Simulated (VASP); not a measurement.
# WCl3F2 (Cmmm) in VASP: single point with PBE

Aim: the single point of WCl3F2 with PBE.

Everything below comes from runs of VASP 6.6.1. Logs are shortened: lines on timing, memory, paths and dates and some standing lists are left out, and cuts for length are marked.

## 1. The cell of the first run

It takes space group Cmmm (No. 65, orthorhombic). Conventional cell: a = 4.680 Å, b = 13.528 Å, c = 3.273 Å, α = 90.00°, β = 90.00°, γ = 90.00°. Within 3.1 Å of W (site symmetry mmm) lie 6 Cl at 2.34 to 2.37 Å. Cl (site symmetry mmm) has 2 W at 2.34 Å and 4 F at 2.88 Å within 3.1 Å. Within 3.1 Å of Cl (site symmetry m2m) lie 2 W at 2.37 Å and 3 F at 2.43 to 2.68 Å. Within 3.3 Å of F (site symmetry m2m) lie 5 Cl at 2.43 to 2.88 Å and 4 F at 3.10 to 3.27 Å.

The cell was generated, and may not be a known phase.

## 2. Single point, PBE

The input, INCAR:

```
SYSTEM = WCl3F2
  PREC = Accurate
  ENCUT = 600
  EDIFF = 1E-6
  ISMEAR = 0
  SIGMA = 0.15
  LREAL = .FALSE.
  LASPH = .TRUE.
  NELM = 120
  ALGO = Normal
  ISIF = 2
  LWAVE = .FALSE.
  LCHARG = .TRUE.
  GGA = PE
  LELF = .TRUE.
  LVHAR = .TRUE.
  NBANDS = 34
  GGA_COMPAT = .FALSE.
```

The input, KPOINTS:

```
Automatic mesh
0
G
  3 3 3
  0 0 0
```

The input, POSCAR:

```
WCl3F2
1.0
    2.3399847273     -6.7639879284      0.0000000000
    2.3399847273      6.7639879284      0.0000000000
    0.0000000000      0.0000000000      3.2734073932
W Cl F
1 3 2
Direct
    0.0000000000      0.0000000000      0.0000000000
    0.5000000000      0.5000000000      0.0000000000
    0.1270565636      0.8729434364      0.5000000000
    0.8729434364      0.1270565636      0.5000000000
    0.3250050290      0.6749949710      0.5000000000
    0.6749949710      0.3250050290      0.5000000000
```

Potentials or basis: VASP PAW PBE potentials, release 64 (W_sv, Cl, F).

Run with:

```bash
$ cat potpaw_PBE.64/W_sv/POTCAR potpaw_PBE.64/Cl/POTCAR potpaw_PBE.64/F/POTCAR > POTCAR
$ mpirun -np 1 vasp_std > vasp.out
```

OUTCAR:

```text
SYSTEM = WCl3F2
   PREC = Accurate
   ENCUT = 600
   EDIFF = 1E-6
   ISMEAR = 0
   LREAL = .FALSE.
   LASPH = .TRUE.
   NELM = 120
   ISIF = 2
   GGA = PE

 ion  position               nearest neighbor table
   1  0.000  0.000  0.000-   2 2.34   2 2.34   4 2.37   3 2.37   4 2.37   3 2.37
   2  0.500  0.500  0.000-   1 2.34   1 2.34
   3  0.127  0.873  0.500-   1 2.37   1 2.37
   4  0.873  0.127  0.500-   1 2.37   1 2.37
   5  0.325  0.675  0.500-
   6  0.675  0.325  0.500-

  LATTYP: Found a base centered orthorhombic cell.
 ALAT       =     4.6799694546
 B/A-ratio  =     2.8906119982
 C/A-ratio  =     0.6994505894

  Lattice vectors:

 A1 = (   2.3399847273,  -6.7639879284,   0.0000000000)
 A2 = (   2.3399847273,   6.7639879284,   0.0000000000)
 A3 = (   0.0000000000,   0.0000000000,   3.2734073932)

Analysis of symmetry for initial positions (statically):
=====================================================================
 Subroutine PRICEL returns:
 Original cell was already a primitive cell.

 Routine SETGRP: Setting up the symmetry group for a
 base centered orthorhombic supercell.

 Subroutine GETGRP returns: Found  8 space group operations
 (whereof  8 operations were pure point group operations)
 out of a pool of  8 trial point group operations.

The static configuration has the point symmetry D_2h.

Analysis of symmetry for dynamics (positions and initial velocities):
=====================================================================
 Subroutine PRICEL returns:
 Original cell was already a primitive cell.

 Routine SETGRP: Setting up the symmetry group for a
 base centered orthorhombic supercell.

 Subroutine GETGRP returns: Found  8 space group operations
 (whereof  8 operations were pure point group operations)
 out of a pool of  8 trial point group operations.

The dynamic configuration has the point symmetry D_2h.

 Subroutine INISYM returns: Found  8 space group operations
 (whereof  8 operations are pure point group operations),
 and found     1 'primitive' translations

----------------------------------------------------------------------------------------

                                     Primitive cell

  volume of cell :     103.6206

  direct lattice vectors                    reciprocal lattice vectors
     2.339984727 -6.763987928  0.000000000     0.213676608 -0.073920889  0.000000000
     2.339984727  6.763987928  0.000000000     0.213676608  0.073920889  0.000000000
     0.000000000  0.000000000  3.273407393     0.000000000  0.000000000  0.305492070

  length of vectors
     7.157308238  7.157308238  3.273407393     0.226101727  0.226101727  0.305492070

  position of ions in fractional coordinates (direct lattice)
     0.000000000  0.000000000  0.000000000
     0.500000000  0.500000000  0.000000000
     0.127056564  0.872943436  0.500000000
     0.872943436  0.127056564  0.500000000
     0.325005029  0.674994971  0.500000000
     0.674994971  0.325005029  0.500000000

  ion indices of the primitive-cell ions
   primitive index   ion index
                 1           1
                 2           2
                 3           3
                 4           4
                 5           5
                 6           6

----------------------------------------------------------------------------------------

 KPOINTS: Automatic mesh

Automatic generation of k-mesh.
 Grid dimensions read from file:
 generate k-points for:    3    3    3

 Generating k-lattice:

  Cartesian coordinates                     Fractional coordinates (reciprocal lattice)
     0.071225536 -0.024640296  0.000000000     0.333333333  0.000000000  0.000000000
     0.071225536  0.024640296  0.000000000     0.000000000  0.333333333  0.000000000
     0.000000000  0.000000000  0.101830690     0.000000000  0.000000000  0.333333333

  Length of vectors
     0.075367242  0.075367242  0.101830690

  Shift w.r.t. Gamma in fractional coordinates (k-lattice)
     0.000000000  0.000000000  0.000000000

 Subroutine IBZKPT returns following result:
 ===========================================

 Found      8 irreducible k-points:

 Following reciprocal coordinates:
            Coordinates               Weight
  0.000000  0.000000  0.000000      1.000000
  0.333333  0.000000  0.000000      4.000000
  0.333333  0.333333  0.000000      2.000000
 -0.333333  0.333333  0.000000      2.000000
  0.000000  0.000000  0.333333      2.000000
  0.333333  0.000000  0.333333      8.000000
  0.333333  0.333333  0.333333      4.000000
 -0.333333  0.333333  0.333333      4.000000
   k-points           NKPTS =      8   k-points in BZ     NKDIM =      8   number of bands    NBANDS=     34
   number of dos      NEDOS =    301   number of ions     NIONS =      6
   total plane-waves  NPLWV = 100800
   dimension x,y,z NGX =    60 NGY =   60 NGZ =   28
   dimension x,y,z NGXF=   120 NGYF=  120 NGZF=   56
   ions per type =               1   3   2
   NGX,Y,Z   is equivalent  to a cutoff of  13.94, 13.94, 14.22 a.u.
   NGXF,Y,Z  is equivalent  to a cutoff of  27.87, 27.87, 28.44 a.u.
 SYSTEM =  WCl3F2
   PREC   = accura    normal or accurate (medium, high low for compatibility)
   ISTART =      0    job   : 0-new  1-cont  2-samecut
   ICHARG =      2    charge: 1-file 2-atom 10-const
   ISPIN  =      1    spin polarized calculation?
   LNONCOLLINEAR =      F non collinear calculations
   LSORBIT =      F    spin-orbit coupling
   LASPH  =      T    aspherical Exc in radial PAW
   ENCUT  =  600.0 eV  44.10 Ry    6.64 a.u.  14.29 14.29  6.54*2*pi/ulx,y,z
   NELM   =    120;   NELMIN=  2; NELMDL= -5     # of ELM steps
   EDIFF  = 0.1E-05   stopping-criterion for ELM
   LREAL  =      F    real-space projection
   EDIFFG = 0.1E-04   stopping-criterion for IOM
   NSW    =      0    number of steps for IOM
   IBRION =     -1    ionic relax: 0-MD 1-quasi-New 2-CG
   NFREE  =      0    steps in history (QN), initial steepest desc. (CG)
   ISIF   =      2    stress and relaxation
   ISYM   =      2    0-nonsym 1-usesym 2-fastsym
   POTIM  = 0.5000    time-step for ionic-motion
   TEBEG  =    0.0;   TEEND  =   0.0 temperature during run
   PSTRESS=    0.0 pullay stress
   NELECT =      49.0000    total number of electrons
   NUPDOWN=      -1.0000    fix difference up-down
   EMIN   =  10.00;   EMAX   =-10.00  energy-range for DOS
   EFERMI =   0.00;   METHOD = LEGACY
   ISMEAR =     0;   SIGMA  =   0.15  broadening in eV -4-tet -1-fermi 0-gaus
   EFERMI_NEDOS =   21; number of points for ismear=-14 and -15
   IALGO  =     38    algorithm
   IMIX   =      4    mixing-type and parameters
     AMIX     =   0.40;   BMIX     =  1.00
     AMIX_MAG =   1.60;   BMIX_MAG =  1.00
  volume/ion in A,a.u.               =      17.27       116.54
  Fermi-wavevector in a.u.,A,eV,Ry     =   1.275435  2.410222 22.133055  1.626734
  Thomas-Fermi vector in A             =   2.408147
   LORBIT       =      0    0 simple, 1 ext, 2 COOP (PROOUT), +10 PAW based schemes
   GGA     = PE    functional components
   LHFCALC =     F    Hartree Fock is set to
   AEXX    =    0.0000 exact exchange contribution
   IVDW    =     0    specifies the selected vdW correction
   LEPSILON=     F    determine dielectric tensor
   LRPA    =     F    only Hartree local field effects (RPA)
 non-spin polarized calculation
 Gauss-broadening in eV      SIGMA  =   0.15
  energy-cutoff  :      600.00
  volume of cell :      103.62
 maximum number of plane-waves:      3495
 NGX is ok and might be reduce to    60
   NGX = 29   NGY = 29   NGZ = 13

 number of electron      49.0000000 magnetization

 Free energy of the ion-electron system (eV)
  ---------------------------------------------------
  ext. energy  EPLUGINS =         0.00000000
  ---------------------------------------------------
  free energy    TOTEN  =       -24.97624627 eV

  energy without entropy =      -24.95469810  energy(sigma->0) =      -24.96547218

 E-fermi :   3.3401     XC(G=0):  -9.7809

 val. band max:        3.1113482532   @ k =   0.0000   0.0000   0.0000
 cond. band min:       3.4275569803   @ k =   0.0000   0.0000   0.3333
 fundamental gap:      0.3162087271
 Fermi energy:         3.3400755529

 k-point     1 :       0.0000    0.0000    0.0000
  band No.  band energies     occupation
      1     -72.5092      2.00000
      2     -36.7568      2.00000
      3     -36.6694      2.00000
      4     -36.6193      2.00000
      5     -17.0747      2.00000
      6     -16.8409      2.00000
[... 26 lines left out ...]
     33      12.1202      0.00000
     34      12.4570      0.00000

 k-point     2 :       0.3333    0.0000    0.0000
  band No.  band energies     occupation
      1     -72.5091      2.00000
      2     -36.7638      2.00000
      3     -36.6693      2.00000
      4     -36.6191      2.00000
      5     -16.9539      2.00000
      6     -16.8408      2.00000
[... 26 lines left out ...]
     33      12.7344      0.00000
     34      13.5267      0.00000

 k-point     3 :       0.3333    0.3333    0.0000
  band No.  band energies     occupation
      1     -72.5092      2.00000
      2     -36.7638      2.00000
      3     -36.6693      2.00000
      4     -36.6191      2.00000
      5     -16.9322      2.00000
      6     -16.8582      2.00000
[... 26 lines left out ...]
     33      13.1181      0.00000
     34      13.3569      0.00000

 k-point     4 :      -0.3333    0.3333    0.0000
  band No.  band energies     occupation
      1     -72.5092      2.00000
      2     -36.7568      2.00000
      3     -36.6694      2.00000
      4     -36.6193      2.00000
      5     -17.0403      2.00000
      6     -16.8703      2.00000
[... 26 lines left out ...]
     33      11.8890      0.00000
     34      12.7432      0.00000

 k-point     5 :       0.0000    0.0000    0.3333
  band No.  band energies     occupation
      1     -72.5050      2.00000
      2     -36.8019      2.00000
      3     -36.7464      2.00000
      4     -36.5967      2.00000
      5     -16.9786      2.00000
      6     -16.7948      2.00000
[... 26 lines left out ...]
     33      13.3412      0.00000
     34      13.4251      0.00000

 k-point     6 :       0.3333    0.0000    0.3333
  band No.  band energies     occupation
      1     -72.5050      2.00000
      2     -36.8018      2.00000
      3     -36.7532      2.00000
      4     -36.5966      2.00000
      5     -16.8852      2.00000
      6     -16.7904      2.00000
[... 26 lines left out ...]
     33      12.4206      0.00000
     34      13.0238      0.00000

 k-point     7 :       0.3333    0.3333    0.3333
  band No.  band energies     occupation
      1     -72.5050      2.00000
      2     -36.8018      2.00000
      3     -36.7532      2.00000
      4     -36.5966      2.00000
      5     -16.8800      2.00000
      6     -16.7959      2.00000
[... 26 lines left out ...]
     33      12.4108      0.00000
     34      13.1976      0.00000

 k-point     8 :      -0.3333    0.3333    0.3333
  band No.  band energies     occupation
      1     -72.5050      2.00000
      2     -36.8019      2.00000
      3     -36.7464      2.00000
      4     -36.5967      2.00000
      5     -16.9727      2.00000
      6     -16.8012      2.00000
[... 26 lines left out ...]
     33      13.1421      0.00000
     34      13.6703      0.00000

------------------------ aborting loop because EDIFF is reached ----------------------------------------

  FORCE on cell =-STRESS in cart. coord.  units (eV):
  Direction    XX          YY          ZZ          XY          YZ          ZX
  --------------------------------------------------------------------------------------
  -------------------------------------------------------------------------------------
  Total       -0.4058462      0.2587340     -0.2988821      0.0000000      0.0000000      0.0000000
  in kB       -6.2751798      4.0005360     -4.6213050      0.0000000      0.0000000      0.0000000
  external PRESSURE =      -2.2986496 kB  Pullay stress =       0.0000000 kB

 VOLUME and BASIS-vectors are now :
 -----------------------------------------------------------------------------
  energy-cutoff  :      600.00
  volume of cell :      103.62
      direct lattice vectors                 reciprocal lattice vectors
     2.339984727 -6.763987928  0.000000000     0.213676608 -0.073920889  0.000000000
     2.339984727  6.763987928  0.000000000     0.213676608  0.073920889  0.000000000
     0.000000000  0.000000000  3.273407393     0.000000000  0.000000000  0.305492070

 POSITION                                       TOTAL-FORCE (eV/Angst)
 -----------------------------------------------------------------------------------
      0.00000      0.00000      0.00000         0.000000      0.000000      0.000000
      2.33998      0.00000      0.00000         0.000000     -0.000000      0.000000
      2.33998      5.04517      1.63670         0.000000      0.026671      0.000000
      2.33998     -5.04517      1.63670         0.000000     -0.026671      0.000000
      2.33998      2.36733      1.63670         0.000000      0.001403      0.000000
      2.33998     -2.36733      1.63670         0.000000     -0.001403      0.000000
 -----------------------------------------------------------------------------------
    total drift:                                0.000000      0.000000     -0.000000

  FREE ENERGIE OF THE ION-ELECTRON SYSTEM (eV)
  ---------------------------------------------------
  free  energy   TOTEN  =       -24.9762462686 eV

  energy  without entropy=      -24.9546980995  energy(sigma->0) =      -24.96547218
```

Wall time 55 s (1 thread of Intel Xeon (Emerald Rapids), shared host); peak memory 0.32 GiB.

Results:

```
Free energy            : -24.9762 eV
Pressure               : -0.2 GPa
Largest force          : 0.027 eV/Å
Band gap on the k mesh : zero (an odd number of electrons rules out a gap without spin polarisation)
```

Forces on the atoms (eV/Å):
```
W    0.000  0.000  0.000
Cl   0.000  0.000  0.000
Cl   0.000  0.027  0.000
Cl   0.000 -0.027  0.000
F    0.000  0.001  0.000
F    0.000 -0.001  0.000
```

Levels at points of the mesh, in eV from the Fermi level:
| k point | band 21 | band 22 | band 23 | band 24 | band 25 | band 26 | band 27 | band 28 |
| --- | --- | --- | --- | --- | --- | --- | --- | --- |
| (0.00, 0.00, 0.00) | -1.26 | -1.01 | -0.97 | -0.91 | -0.90 | -0.23 | 0.30 | 1.02 |

Caveat: the k points lie up to 0.64 Å⁻¹ apart, too coarse for converged energies and pressures of a metal; spin-orbit coupling is left out, which moves the levels of the heavy elements; an odd number of electrons without spin polarisation forces a metal; a magnetic or distorted state may lie lower.

The gap in the log of VASP goes by the Fermi energy; the results here count the filled bands.